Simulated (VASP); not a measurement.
Wanted: the native input for a VASP 6.6.1 run.

```yaml
Task: single point
Functional: r2SCAN
Potentials_or_basis: VASP PAW PBE potentials, release 64 (Si, Mo_sv)
Cutoff: 520 eV
k_mesh: 8 × 8 × 8
Occupations: gaussian, width 0.1 eV
Spin: no spin polarisation
Dipole_correction: no
Further_INCAR_settings: ALGO = Normal; EDIFF = 1e-06; NBANDS = 56
```

SiMo3:

```
Si Mo
1.0
     4.88500    0.00000    0.00000
     0.00000    4.88500    0.00000
     0.00000    0.00000    4.88500
Si Mo
2 6
Direct
  0.50000 0.50000 0.50000
  0.00000 0.00000 0.00000
  0.00000 0.50000 0.25000
  0.00000 0.50000 0.75000
  0.50000 0.75000 0.00000
  0.50000 0.25000 0.00000
  0.75000 0.00000 0.50000
  0.25000 0.00000 0.50000
```

These files were run (other wordings do the same):

POSCAR

```
SiMo3
1.0
    4.8849994621      0.0000000000      0.0000000000
    0.0000000000      4.8849994621      0.0000000000
    0.0000000000      0.0000000000      4.8849994621
Si Mo
2 6
Direct
    0.5000000000      0.5000000000      0.5000000000
    0.0000000000      0.0000000000      0.0000000000
    0.0000000000      0.5000000000      0.2500000000
    0.0000000000      0.5000000000      0.7500000000
    0.5000000000      0.7500000000      0.0000000000
    0.5000000000      0.2500000000      0.0000000000
    0.7500000000      0.0000000000      0.5000000000
    0.2500000000      0.0000000000      0.5000000000
```

INCAR.step1

```
SYSTEM = SiMo3
PREC = Accurate
ENCUT = 520
ISMEAR = 0
SIGMA = 0.1
LREAL = .False.
LASPH = .True.
NELM = 100
NBANDS = 56
GGA = PE
ALGO = Normal
EDIFF = 1E-4
LWAVE = .True.
LCHARG = .False.
```

INCAR.step2

```
SYSTEM = SiMo3
PREC = Accurate
ENCUT = 520
EDIFF = 1E-6
ISMEAR = 0
SIGMA = 0.1
LREAL = .False.
LASPH = .True.
NELM = 100
ALGO = Normal
ISIF = 2
LWAVE = .False.
LCHARG = .True.
METAGGA = R2SCAN
LMIXTAU = .True.
LELF = .True.
LVHAR = .True.
NBANDS = 56
ISTART = 1
```

KPOINTS

```
regular mesh
0
Gamma
  8 8 8
  0 0 0
```

Potentials or basis: VASP PAW PBE potentials, release 64 (Si, Mo_sv).

Run with:

```sh
$ cat potpaw_PBE.64/Si/POTCAR potpaw_PBE.64/Mo_sv/POTCAR > POTCAR
$ cp INCAR.step1 INCAR
$ mpirun -np 1 vasp_std > vasp.out
$ cp INCAR.step2 INCAR
$ mpirun -np 1 vasp_std > vasp.out
```

It gave:

- Pressure: 1.0 GPa
- Band gap on the k mesh: zero (bands 46 and 47 overlap by 2.67 eV)

Caveat: the PAW data sets were made with another functional, which shifts forces and pressure a little.

Wall time 6.9 min on 1 thread of Intel(R) Xeon(R) Platinum 8259CL CPU @ 2.50GHz (Skylake/Cascade Lake) (shared host), peak memory 0.32 GiB.
